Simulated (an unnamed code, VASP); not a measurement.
# One calculation of YRu2Rh4, two programs

```xyz
7
Lattice="-3.0847 3.0847 2.4749 3.0847 -3.0847 2.4749 3.0847 3.0847 -2.4749" Properties=species:S:1:pos:R:3 pbc="T T T"
Y     0.0000    0.0000    0.0000
Ru    0.0000    3.0847    1.2375
Ru    3.0847    0.0000    1.2375
Rh    1.8697    1.8697    0.0000
Rh    1.2150    1.2150    2.4749
Rh    1.2150   -1.2150    2.4749
Rh   -1.2150    1.2150    2.4749
```

Change from the starting cell: species swapped into the ZrV2Ga4 type (I4/mmm, No. 139).

Alike in both runs: task relaxation of cell and atoms; functional PBE; k mesh 4 × 4 × 4; occupations gaussian, width 0.2 eV; no spin polarisation.

|  | VASP | unnamed code |
| --- | --- | --- |
| version | VASP 6.6.1 | unnamed code |
| potentials or method | VASP PAW PBE potentials, release 64 (Y_sv, Ru_pv, Rh_pv), cutoff 600 eV | scalar-relativistic, plane waves, PAW |
| valence electrons in the cell | 99 | 111 |

|  | VASP | unnamed code | unnamed code less VASP |
| --- | --- | --- | --- |
| gap on the k mesh at the Fermi level, each at its own relaxed structure (eV) | none | none | - |
| relaxed volume (Å³/atom) | 16.00 | 15.96 | -0.045 |
| relaxed cell length with the largest relative difference (Å) | 5.340 | 5.334 | -0.0055 |

A gap of «none» marks a metal or a gap that the smearing closes. VASP's potentials hold 99 valence electrons a cell and the unnamed code's 111, so a difference there can come from the potentials and not from the codes.

The k mesh is coarse, so the values compare programs but aren't converged. Noted on VASP's run: the volume moved by over 15 %.

Wall times: PBE cell relaxation in the unnamed code, 15 s on one thread. They ran on Intel Xeon 6975P-C (Granite Rapids). The hosts were shared with other jobs. The unnamed code was a development build.
